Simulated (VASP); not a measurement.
# VO2 (P4_2/mnm) in VASP: further runs

VO2 is run at these levels: LDA; tasks: single point.

Program: VASP 6.6.1. These are calculated values, not measurements. Logs are shortened: lines on timing, memory, paths and dates and some standing lists are left out, and cuts for length are marked.

### Step 1. The cell of the first run

The structure is tetragonal, space group P4_2/mnm (No. 136). The conventional cell has a = 4.530 Å, b = 4.530 Å, c = 2.869 Å, α = 90.00°, β = 90.00°, γ = 90.00°. Within 2.5 Å of V (site symmetry mmm) lie 6 O at 1.90 to 1.95 Å. Within 2.5 Å of O (site symmetry m2m) lie 3 V at 1.90 to 1.95 Å and 1 O at 2.50 Å.

### Step 2. Single point, LDA, collinear spin, ferromagnetic start

INCAR

```
SYSTEM = VO2
PREC = Accurate ; ENCUT = 600
EDIFF = 1E-6 ; ISMEAR = -1
SIGMA = 0.05 ; LREAL = .FALSE.
LASPH = .TRUE. ; NELM = 200
ALGO = Normal ; ISIF = 2
LWAVE = .FALSE. ; LCHARG = .TRUE.
ISPIN = 2 ; MAGMOM = 2 2 0 0 0 0
LORBIT = 11 ; LMAXMIX = 4
GGA = CA ; LELF = .TRUE.
LVHAR = .TRUE. ; NBANDS = 38
GGA_COMPAT = .FALSE.
```

KPOINTS

```
Automatic mesh
0
G
  5 5 8
  0 0 0
```

POSCAR

```
VO2
1.0
    4.5300000000      0.0000000000      0.0000000000
    0.0000000000      4.5300000000      0.0000000000
    0.0000000000      0.0000000000      2.8690000000
V O
2 4
Direct
    0.0000000000      0.0000000000      0.0000000000
    0.5000000000      0.5000000000      0.5000000000
    0.3050000000      0.3050000000      0.0000000000
    0.1950000000      0.8050000000      0.5000000000
    0.6950000000      0.6950000000      0.0000000000
    0.8050000000      0.1950000000      0.5000000000
```

Potentials or basis: VASP PAW LDA potentials, release 64 (V_sv, O).

Run with:

```bash
cat potpaw_LDA.64/V_sv/POTCAR potpaw_LDA.64/O/POTCAR > POTCAR
mpirun -np 1 vasp_std > vasp.out
```

OUTCAR:

```text
SYSTEM = VO2
   PREC = Accurate
   ENCUT = 600
   EDIFF = 1E-6
   ISMEAR = -1
   LREAL = .FALSE.
   LASPH = .TRUE.
   NELM = 200
   ISIF = 2
   ISPIN = 2
   LORBIT = 11
   GGA = CA

 ion  position               nearest neighbor table
   1  0.000  0.000  0.000-   4 1.90   6 1.90   4 1.90   6 1.90   5 1.95   3 1.95
   2  0.500  0.500  0.500-   3 1.90   5 1.90   3 1.90   5 1.90   4 1.95   6 1.95
   3  0.305  0.305  0.000-   2 1.90   2 1.90   1 1.95
   4  0.195  0.805  0.500-   1 1.90   1 1.90   2 1.95
   5  0.695  0.695  0.000-   2 1.90   2 1.90   1 1.95
   6  0.805  0.195  0.500-   1 1.90   1 1.90   2 1.95

  LATTYP: Found a simple tetragonal cell.
 ALAT       =     4.5300000000
 C/A-ratio  =     0.6333333333

  Lattice vectors:

 A1 = (   4.5300000000,   0.0000000000,   0.0000000000)
 A2 = (   0.0000000000,   4.5300000000,   0.0000000000)
 A3 = (   0.0000000000,   0.0000000000,   2.8690000000)

Analysis of symmetry for initial positions (statically):
=====================================================================
 Subroutine PRICEL returns:
 Original cell was already a primitive cell.

 Routine SETGRP: Setting up the symmetry group for a
 simple tetragonal supercell.

 Subroutine GETGRP returns: Found 16 space group operations
 (whereof  8 operations were pure point group operations)
 out of a pool of 16 trial point group operations.

The static configuration has the point symmetry D_2h.
 The point group associated with its full space group is D_4h.

Analysis of symmetry for dynamics (positions and initial velocities):
=====================================================================
 Subroutine PRICEL returns:
 Original cell was already a primitive cell.

 Routine SETGRP: Setting up the symmetry group for a
 simple tetragonal supercell.

 Subroutine GETGRP returns: Found 16 space group operations
 (whereof  8 operations were pure point group operations)
 out of a pool of 16 trial point group operations.

The dynamic configuration has the point symmetry D_2h.
 The point group associated with its full space group is D_4h.

Analysis of structural, dynamic, and magnetic symmetry:
=====================================================================
 Subroutine PRICEL returns:
 Original cell was already a primitive cell.

 Routine SETGRP: Setting up the symmetry group for a
 simple tetragonal supercell.

 Subroutine GETGRP returns: Found 16 space group operations
 (whereof  8 operations were pure point group operations)
 out of a pool of 16 trial point group operations.

The overall configuration has the point symmetry D_2h.
 The point group associated with its full space group is D_4h.

 Subroutine INISYM returns: Found 16 space group operations
 (whereof  8 operations are pure point group operations),
 and found     1 'primitive' translations

----------------------------------------------------------------------------------------

                                     Primitive cell

  volume of cell :      58.8745

  direct lattice vectors                    reciprocal lattice vectors
     4.530000000  0.000000000  0.000000000     0.220750552  0.000000000  0.000000000
     0.000000000  4.530000000  0.000000000     0.000000000  0.220750552  0.000000000
     0.000000000  0.000000000  2.869000000     0.000000000  0.000000000  0.348553503

  length of vectors
     4.530000000  4.530000000  2.869000000     0.220750552  0.220750552  0.348553503

  position of ions in fractional coordinates (direct lattice)
     0.000000000  0.000000000  0.000000000
     0.500000000  0.500000000  0.500000000
     0.305000000  0.305000000  0.000000000
     0.195000000  0.805000000  0.500000000
     0.695000000  0.695000000  0.000000000
     0.805000000  0.195000000  0.500000000

  ion indices of the primitive-cell ions
   primitive index   ion index
                 1           1
                 2           2
                 3           3
                 4           4
                 5           5
                 6           6

[... 29 lines left out ...]
  0.200000  0.000000  0.000000      4.000000
  0.400000  0.000000  0.000000      4.000000
  0.200000  0.200000  0.000000      4.000000
  0.400000  0.200000  0.000000      8.000000
  0.400000  0.400000  0.000000      4.000000
[... 16 lines left out ...]
  0.400000  0.200000  0.375000     16.000000
  0.400000  0.400000  0.375000      8.000000
 [... further k-points ...]
   k-points           NKPTS =     30   k-points in BZ     NKDIM =     30   number of bands    NBANDS=     38
   number of dos      NEDOS =    301   number of ions     NIONS =      6
   total plane-waves  NPLWV =  31104
   dimension x,y,z NGX =    36 NGY =   36 NGZ =   24
   dimension x,y,z NGXF=    72 NGYF=   72 NGZF=   48
   ions per type =               2   4
   NGX,Y,Z   is equivalent  to a cutoff of  13.21, 13.21, 13.91 a.u.
   NGXF,Y,Z  is equivalent  to a cutoff of  26.42, 26.42, 27.81 a.u.
 SYSTEM =  VO2
[... 20 lines left out ...]
   NELECT =      50.0000    total number of electrons
   NUPDOWN=      -1.0000    fix difference up-down
   EMIN   =  10.00;   EMAX   =-10.00  energy-range for DOS
   EFERMI =   0.00;   METHOD = LEGACY
   ISMEAR =    -1;   SIGMA  =   0.05  broadening in eV -4-tet -1-fermi 0-gaus
   EFERMI_NEDOS =   21; number of points for ismear=-14 and -15
   IALGO  =     38    algorithm
   IMIX   =      4    mixing-type and parameters
     AMIX     =   0.40;   BMIX     =  1.00
     AMIX_MAG =   1.60;   BMIX_MAG =  1.00
  volume/ion in A,a.u.               =       9.81        66.22
  Fermi-wavevector in a.u.,A,eV,Ry     =   1.550324  2.929688 32.701671  2.403505
  Thomas-Fermi vector in A             =   2.655004
   LORBIT       =     11    0 simple, 1 ext, 2 COOP (PROOUT), +10 PAW based schemes
   GGA     = CA    functional components
   LHFCALC =     F    Hartree Fock is set to
   AEXX    =    0.0000 exact exchange contribution
   IVDW    =     0    specifies the selected vdW correction
   LEPSILON=     F    determine dielectric tensor
   LRPA    =     F    only Hartree local field effects (RPA)
 spin polarized calculation
  energy-cutoff  :      600.00
  volume of cell :       58.87
 maximum number of plane-waves:      1980
   NGX = 19   NGY = 19   NGZ = 11

 number of electron      49.9999991 magnetization       1.9094698

 Free energy of the ion-electron system (eV)
  ---------------------------------------------------
  ext. energy  EPLUGINS =         0.00000000
  ---------------------------------------------------
  free energy    TOTEN  =       -57.30770093 eV

  energy without entropy =      -57.27330787  energy(sigma->0) =      -57.29050440

 E-fermi :   6.1923     XC(G=0): -12.3649

 val. band max:        6.1888800591   @ k =   0.4000   0.4000   0.5000
 cond. band min:       6.1977325464   @ k =   0.2000   0.0000   0.1250
 fundamental gap:      0.0088524873
 Fermi energy:         6.1922961462

 spin component 1

 k-point     1 :       0.0000    0.0000    0.0000
  band No.  band energies     occupation
      1     -59.1288      1.00000
      2     -59.1183      1.00000
      3     -33.3843      1.00000
      4     -33.3843      1.00000
      5     -33.3519      1.00000
      6     -33.3304      1.00000
[... 949 lines left out ...]
     36      16.6978      0.00000
     37      18.5186      0.00000

 [... further k-points ...]

 spin component 2

 k-point     1 :       0.0000    0.0000    0.0000
  band No.  band energies     occupation
      1     -58.2071      1.00000
      2     -58.1960      1.00000
      3     -32.5004      1.00000
      4     -32.4858      1.00000
      5     -32.4858      1.00000
      6     -32.4774      1.00000
[... 949 lines left out ...]
     36      16.7827      0.00000
     37      18.6737      0.00000

 [... further k-points ...]

 [bands above 37 left out]

------------------------ aborting loop because EDIFF is reached ----------------------------------------

  FORCE on cell =-STRESS in cart. coord.  units (eV):
  Direction    XX          YY          ZZ          XY          YZ          ZX
  --------------------------------------------------------------------------------------
  -------------------------------------------------------------------------------------
  Total       -2.7469345     -2.7469345     -5.2958362      0.0000000      0.0000000      0.0000000
  in kB      -74.7535706    -74.7535706   -144.1179818      0.0000000      0.0000000      0.0000000
  external PRESSURE =     -97.8750410 kB  Pullay stress =       0.0000000 kB

 VOLUME and BASIS-vectors are now :
 -----------------------------------------------------------------------------
  energy-cutoff  :      600.00
  volume of cell :       58.87
      direct lattice vectors                 reciprocal lattice vectors
     4.530000000  0.000000000  0.000000000     0.220750552  0.000000000  0.000000000
     0.000000000  4.530000000  0.000000000     0.000000000  0.220750552  0.000000000
     0.000000000  0.000000000  2.869000000     0.000000000  0.000000000  0.348553503

 POSITION                                       TOTAL-FORCE (eV/Angst)
 -----------------------------------------------------------------------------------
      0.00000      0.00000      0.00000         0.000000     -0.000000      0.000000
      2.26500      2.26500      1.43450         0.000000     -0.000000      0.000000
      1.38165      1.38165      0.00000        -0.328584     -0.328584      0.000000
      0.88335      3.64665      1.43450         0.328584     -0.328584      0.000000
      3.14835      3.14835      0.00000         0.328584      0.328584      0.000000
      3.64665      0.88335      1.43450        -0.328584      0.328584      0.000000
 -----------------------------------------------------------------------------------
    total drift:                                0.000000      0.000000      0.000000

  FREE ENERGIE OF THE ION-ELECTRON SYSTEM (eV)
  ---------------------------------------------------
  free  energy   TOTEN  =       -57.3077009281 eV

  energy  without entropy=      -57.2733078698  energy(sigma->0) =      -57.29050440

 total charge

# of ion       s       p       d       tot
------------------------------------------
    1        2.292   6.348   2.945  11.585
    2        2.292   6.348   2.945  11.585
    3        1.558   3.461   0.000   5.019
    4        1.558   3.461   0.000   5.019
    5        1.558   3.461   0.000   5.019
    6        1.558   3.461   0.000   5.019
--------------------------------------------------
tot         10.814  26.541   5.890  43.245

 magnetization (x)

# of ion       s       p       d       tot
------------------------------------------
    1        0.011   0.009   0.929   0.949
    2        0.011   0.009   0.929   0.949
    3       -0.002  -0.027   0.000  -0.029
    4       -0.002  -0.027   0.000  -0.029
    5       -0.002  -0.027   0.000  -0.029
    6       -0.002  -0.027   0.000  -0.029
--------------------------------------------------
tot          0.015  -0.092   1.859   1.782
```

Run time: 3.5 min. Hardware: 1 thread of Oxide Virtual Turin-like, shared host; peak memory 0.2 GiB.

Results:

```yaml
Free_energy: -57.3077 eV
Pressure: -9.8 GPa
Largest_force: 0.465 eV/Å
Net_moment: 1.91 μB per cell
Site_moments: V +0.95; O -0.03 μB
Valence_electrons_inside_the_program's_atomic_spheres: V 11.59; O 5.02
```

Forces on the atoms (eV/Å):
```
V    0.000  0.000  0.000
V    0.000  0.000  0.000
O   -0.329 -0.329  0.000
O    0.329 -0.329  0.000
O    0.329  0.329  0.000
O   -0.329  0.329  0.000
```

Levels at points of the mesh, in eV from the Fermi level:
Spin up:
```
           k point  band 23  band 24  band 25  band 26  band 27  band 28  band 29  band 30
(0.00, 0.00, 0.00)    -2.06    -1.72    -0.91    -0.59    -0.36    -0.36    -0.21     1.74
(0.00, 0.00, 0.50)    -3.32    -3.32     0.33     0.33     0.37     0.37     1.14     1.14
```
Spin down:
| k point | band 22 | band 23 | band 24 | band 25 | band 26 | band 27 |
| --- | --- | --- | --- | --- | --- | --- |
| (0.00, 0.00, 0.00) | -2.08 | -2.08 | -1.66 | -0.07 | 0.13 | 0.56 |
| (0.00, 0.00, 0.50) | -4.10 | -3.26 | -3.26 | 1.09 | 1.09 | 1.21 |

Caveat: the stress differs along the axes, from -14 to -7 GPa; semilocal functionals often make such compounds metallic where correlation or magnetic order opens a gap, which also shifts bond lengths. With open d or f shells a metallic result of LDA can be an artefact of self-interaction; +U or a hybrid may open a gap.

### Step 3. Single point, LDA, collinear spin, ferromagnetic start

This run uses another cell than the first one, of 10.01 Å³/atom.

INCAR

```
PREC     = Accurate       # precision mode
ENCUT    = 600            # plane-wave cutoff, eV
EDIFF    = 1E-6           # SCF threshold, eV
ISMEAR   = -1             # smearing method
SIGMA    = 0.05           # smearing width, eV
LREAL    = F              # projectors in reciprocal space
LASPH    = T              # aspherical terms in the spheres
NELM     = 200            # most SCF steps
ALGO     = Normal         # electronic algorithm
ISIF     = 2              # what is computed and relaxed
LWAVE    = F              # write WAVECAR
LCHARG   = T              # write CHGCAR
ISPIN    = 2              # spin polarisation
MAGMOM   = 2 2 0 0 0 0    # initial moments
LORBIT   = 11             # projections on sites
LMAXMIX  = 4              # l up to which the mixer works
LELF     = T              # ELF
LVHAR    = T            
NBANDS   = 38             # bands
GGA_COMPAT= F
```

KPOINTS

```
Automatic mesh
0
Gamma
  5 5 8
```

POSCAR: that of step 2 with these lines changed.

```diff
@@ -2,5 +2,5 @@
 1.0
-    4.5300000000      0.0000000000      0.0000000000
-    0.0000000000      4.5300000000      0.0000000000
-    0.0000000000      0.0000000000      2.8690000000
+    4.5600008743      0.0000000000      0.0000000000
+    0.0000000000      4.5600008743      0.0000000000
+    0.0000000000      0.0000000000      2.8880005537
 V O
```

Potentials or basis: VASP PAW LDA potentials, release 64 (V_sv, O).

Run with:

```bash
cat potpaw_LDA.64/V_sv/POTCAR potpaw_LDA.64/O/POTCAR > POTCAR
mpirun -np 1 vasp_std > vasp.out
```

Run time: 2.3 min. Hardware: 1 thread of Oxide Virtual Turin-like, shared host; peak memory 0.2 GiB.

Results (log left out):

- Free energy: -57.2228 eV
- Pressure: -14.3 GPa
- Largest force: 0.336 eV/Å
- Net moment: 1.94 μB per cell
- Site moments: V +0.97; O -0.03 μB
- Valence electrons inside the program's atomic spheres: V 11.54; O 5.01

Forces on the atoms (eV/Å):
```
V    0.000  0.000  0.000
V    0.000  0.000  0.000
O   -0.238 -0.238  0.000
O    0.238 -0.238  0.000
O    0.238  0.238  0.000
O   -0.238  0.238  0.000
```

Stress tensor (GPa, compression positive):
```
-11.70   0.00   0.00
  0.00 -11.70   0.00
  0.00   0.00 -19.42
```

Levels at points of the mesh, in eV from the Fermi level:
Spin up:
```tsv
k point	band 22	band 23	band 24	band 25	band 26	band 27	band 28	band 29	band 30	band 31
(0.00, 0.00, 0.00)	-1.99	-1.99	-1.66	-0.89	-0.58	-0.35	-0.35	-0.20	1.66	1.85
(0.00, 0.00, 0.50)	-4.07	-3.23	-3.23	0.32	0.32	0.34	0.34	1.11	1.11	2.79
```
Spin down:
| k point | band 20 | band 21 | band 22 | band 23 | band 24 | band 25 | band 26 | band 27 | band 28 | band 29 |
| --- | --- | --- | --- | --- | --- | --- | --- | --- | --- | --- |
| (0.00, 0.00, 0.00) | -3.63 | -2.26 | -2.02 | -2.02 | -1.60 | -0.03 | 0.16 | 0.59 | 0.59 | 0.61 |
| (0.00, 0.00, 0.50) | -4.58 | -3.97 | -3.97 | -3.18 | -3.18 | 1.10 | 1.10 | 1.21 | 1.21 | 1.80 |

Caveat: the stress differs along the axes, from -19 to -12 GPa; semilocal functionals often make such compounds metallic where correlation or magnetic order opens a gap, which also shifts bond lengths. With open d or f shells a metallic result of LDA can be an artefact of self-interaction; +U or a hybrid may open a gap.

### Step 4. Single point, LDA, collinear spin, ferromagnetic start

This run uses another cell than the first one, of 10.20 Å³/atom.

INCAR

```
SYSTEM = VO2
  PREC = Accurate
  ENCUT = 600
  EDIFF = 1E-6
  ISMEAR = -1
  SIGMA = 0.05
  LREAL = .False.
  LASPH = .True.
  NELM = 200
  ALGO = Normal
  ISIF = 2
  LWAVE = .False.
  LCHARG = .False.
  ISPIN = 2
  MAGMOM = 2 2 0 0 0 0
  LORBIT = 11
  LMAXMIX = 4
  GGA = CA
  NBANDS = 38
  GGA_COMPAT = .False.
```

KPOINTS

```
Automatic mesh
0
Gamma
  5 5 8
  0 0 0
```

POSCAR: that of step 3 with these lines changed.

```diff
@@ -2,5 +2,5 @@
 1.0
-    4.5600008743      0.0000000000      0.0000000000
-    0.0000000000      4.5600008743      0.0000000000
-    0.0000000000      0.0000000000      2.8880005537
+    4.5896120993      0.0000000000      0.0000000000
+    0.0000000000      4.5896120993      0.0000000000
+    0.0000000000      0.0000000000      2.9067543296
 V O
```

Run with:

```bash
cat potpaw_LDA.64/V_sv/POTCAR potpaw_LDA.64/O/POTCAR > POTCAR
mpirun -np 1 vasp_std > vasp.out
```

It took 3.2 min on 1 thread of Oxide Virtual Turin-like, shared host; peak memory 0.21 GiB.

It converged, with:

```
Free energy                                           : -57.1065 eV
Pressure                                              : -18.5 GPa
Largest force                                         : 0.216 eV/Å
Band gap on the k mesh                                : zero (filled and empty bands overlap)
Net moment                                            : 1.96 μB per cell
Site moments                                          : V +0.99; O -0.04 μB
Valence electrons inside the program's atomic spheres : V 11.49; O 5.00
```

Forces in eV/Å, atoms in the order of the input:
```
V    0.000  0.000  0.000
V    0.000  0.000  0.000
O   -0.153 -0.153  0.000
O    0.153 -0.153  0.000
O    0.153  0.153  0.000
O   -0.153  0.153  0.000
```

Stress tensor (GPa, compression positive):
```
-15.71   0.00   0.00
  0.00 -15.71   0.00
  0.00   0.00 -24.08
```

Levels at points of the mesh, in eV from the Fermi level:
Spin up:
| k point | band 24 | band 25 | band 26 | band 27 | band 28 | band 29 |
| --- | --- | --- | --- | --- | --- | --- |
| (0.00, 0.00, 0.00) | -1.60 | -0.87 | -0.57 | -0.35 | -0.35 | -0.20 |
| (0.00, 0.00, 0.50) | -3.15 | 0.31 | 0.31 | 0.32 | 0.32 | 1.09 |
Spin down:
| k point | band 22 | band 23 | band 24 | band 25 | band 26 | band 27 |
| --- | --- | --- | --- | --- | --- | --- |
| (0.00, 0.00, 0.00) | -1.96 | -1.96 | -1.55 | 0.02 | 0.19 | 0.61 |
| (0.00, 0.00, 0.50) | -3.84 | -3.10 | -3.10 | 1.10 | 1.10 | 1.21 |

Caveat: the stress differs along the axes, from -24 to -16 GPa; semilocal functionals often make such compounds metallic where correlation or magnetic order opens a gap, which also shifts bond lengths. With open d or f shells a metallic result of LDA can be an artefact of self-interaction; +U or a hybrid may open a gap.

### Step 5. The runs side by side

```csv
cell,gap on the mesh (eV),pressure (GPa),moment (μB),largest force (eV/Å)
"a = 4.530, b = 4.530, c = 2.869 Å, 6 atoms",none,-9.8,1.91,0.46
"a = 4.560, b = 4.560, c = 2.888 Å, 6 atoms",none,-14.3,1.94,0.34
"a = 4.590, b = 4.590, c = 2.907 Å, 6 atoms",none,-18.5,1.96,0.22
```

Alike in all rows: task single point; level LDA; potentials or basis VASP PAW LDA potentials, release 64 (V_sv, O); spin collinear, ferromagnetic start; k mesh 5 × 5 × 8; cutoff (eV) 600; smearing fermi-dirac 0.05 eV.

Caveats: semilocal functionals often make such compounds metallic where correlation or magnetic order opens a gap, which also shifts bond lengths; the stress differs along the axes, from -14 to -7 GPa (at least some runs); the stress differs along the axes, from -19 to -12 GPa (at least some runs); the stress differs along the axes, from -24 to -16 GPa (at least some runs).

Absolute energies hang on the potentials; compare differences alone.
